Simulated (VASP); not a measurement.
Wanted: the native input for a VASP 6.6.1 run.

```yaml
Task: single point
Functional: PBE
Potentials_or_basis: VASP PAW PBE potentials, release 64 (Cs_sv, Cl)
Cutoff: 500 eV
k_mesh: 6 × 6 × 6
Occupations: gaussian, width 0.1 eV
Spin: no spin polarisation
Dipole_correction: no
Further_INCAR_settings: ALGO = Normal; EDIFF = 1e-06; NBANDS = 15
```

The structure of CsCl lies in POSCAR:

```
CsCl
1.0
    0.0000000000      3.2263867660      3.2263867660
    3.2263867660      0.0000000000      3.2263867660
    3.2263867660      3.2263867660      0.0000000000
Cs Cl
1 1
Direct
    0.0000000000      0.0000000000      0.0000000000
    0.5000000000      0.5000000000      0.5000000000
```

This cell differs from its parent crystal: Li replaced by Cs, lengths x 1.303, strained.

One way to write it, as run:

INCAR

```
SYSTEM = CsCl
  PREC = Accurate
  ENCUT = 500
  EDIFF = 1E-6
  ISMEAR = 0
  SIGMA = 0.1
  LREAL = .FALSE.
  LASPH = .TRUE.
  NELM = 120
  ALGO = Normal
  ISIF = 2
  LWAVE = .FALSE.
  LCHARG = .FALSE.
  GGA = PE
  NBANDS = 15
  GGA_COMPAT = .FALSE.
```

KPOINTS

```
Automatic mesh
0
G
  6 6 6
  0 0 0
```

Potentials or basis: VASP PAW PBE potentials, release 64 (Cs_sv, Cl).

Command:

```bash
$ cat potpaw_PBE.64/Cs_sv/POTCAR potpaw_PBE.64/Cl/POTCAR > POTCAR
$ mpirun -np 1 vasp_std > vasp.out
```

It gave:

| Property | Result |
| --- | --- |
| Pressure | 7.0 GPa |
| Band gap on the k mesh | 4.88 eV |

Caveat: the cell differs from its parent crystal (Li replaced by Cs, lengths x 1.303, strained); the cell stands under pressure; spin-orbit coupling is left out, which moves the levels of the heavy elements.

It took 13 s on 1 thread of Intel(R) Xeon(R) Platinum 8375C CPU @ 2.90GHz (Ice Lake), on a shared host, peak memory 0.2 GiB.
